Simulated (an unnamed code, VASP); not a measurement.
**One calculation of TePtSe3, two programs**

```xyz
5
Lattice="4.9615 0.0000 0.0000 0.0000 4.9615 0.0000 0.0000 0.0000 4.9615" Properties=species:S:1:pos:R:3 pbc="T T T"
Te    2.4807    2.4807    2.4807
Pt    0.0000    0.0000    0.0000
Se    2.4807    0.0000    0.0000
Se    0.0000    2.4807    0.0000
Se    0.0000    0.0000    2.4807
```

Alike in both runs: functional PBE; k mesh 4 × 4 × 4; occupations gaussian, width 0.1 eV; no spin polarisation.

The unnamed code relaxed the structure, and its values are those at the end. VASP's run is a single point on that final structure, the one shown.

```csv
,VASP,unnamed code
version,VASP 6.6.1,unnamed code
potentials or method,"VASP PAW PBE potentials, release 64 (Te, Pt, Se)","scalar-relativistic, plane waves, PAW"
plane-wave cutoff (eV),520,420
valence electrons in the cell,34,82
```

|  | VASP | unnamed code | unnamed code less VASP |
| --- | --- | --- | --- |
| gap on the k mesh at the Fermi level (eV) | none | none | - |
| pressure (GPa) | 0.0 | 0.0 | 0.00 |

A gap of «none» marks a metal or a gap that the smearing closes. With one functional, cell and mesh, what is left measures potentials, basis and numerics. VASP's potentials hold 34 valence electrons a cell and the unnamed code's 82, so a difference there can come from the potentials and not from the codes.

Spin-orbit coupling is off throughout.

How long it took:

- unnamed code: 13 s of wall time on 1 thread of an Intel Xeon 6975P-C (Granite Rapids), started by `dft run input.yaml --threads 1 --pin off --max-ram 2560MiB --backend cpu --events-out ev --progress --plain --runs-dir out`.

Each run was timed once on a host shared with other jobs, which can slow it. The unnamed code's time covers its whole relaxation, of 5 steps. The unnamed code was a development build. These times show the scale of the cost.
